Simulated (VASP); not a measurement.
A run of VASP 6.6.1 is set up as follows.

INCAR

```
SYSTEM = Al2O3
  PREC = Accurate
  ENCUT = 520
  EDIFF = 1E-7
  ISMEAR = -1
  SIGMA = 0.05
  LREAL = .FALSE.
  LASPH = .TRUE.
  NELM = 60
  ALGO = Normal
  ISIF = 2
  LWAVE = .FALSE.
  LCHARG = .TRUE.
  GGA = PS
  IVDW = 13
  LELF = .TRUE.
  LVHAR = .TRUE.
  NBANDS = 20
```

Contents of KPOINTS:

```
regular mesh
0
G
  10 10 4
  0 0 0
```

File POSCAR:

```
Al2O3
1.0
    2.9786375183      0.0000000000      0.0000000000
   -1.4893187592      2.5795757595      0.0000000000
    0.0000000000      0.0000000000      7.3846827570
Al O
2 3
Direct
    0.0000000000      0.0000000000      0.7259606559
    0.0000000000      0.0000000000      0.2740393441
    0.0000000000      0.0000000000      0.5000000000
    0.6666666667      0.3333333333      0.8064592888
    0.3333333333      0.6666666667      0.1935407112
```

Potentials or basis: VASP PAW PBE potentials, release 64 (Al, O).

Command:

```console
$ cat potpaw_PBE.64/Al/POTCAR potpaw_PBE.64/O/POTCAR > POTCAR
$ mpirun -np 1 vasp_std > vasp.out
```

Question: Estimate the pressure.

Answer: 0.3 GPa.

Question: What does it give for the band gap on the k mesh?

Answer: 2.39 eV.

Forces in eV/Å, atoms in the order of the input:
```
Al   0.000  0.000  0.092
Al   0.000  0.000 -0.092
O    0.000  0.000  0.000
O    0.000  0.000  0.001
O    0.000  0.000 -0.001
```

Caveat: the PAW data sets were made with another functional, which shifts forces and pressure a little. A k mesh can miss the band edges.

Cost: the PBEsol+D4 single point behind this (5 atoms in its input) took 22 s (wall time) on one MPI rank of Intel Xeon 6975P-C (Granite Rapids). The host was shared, so the time is rough.
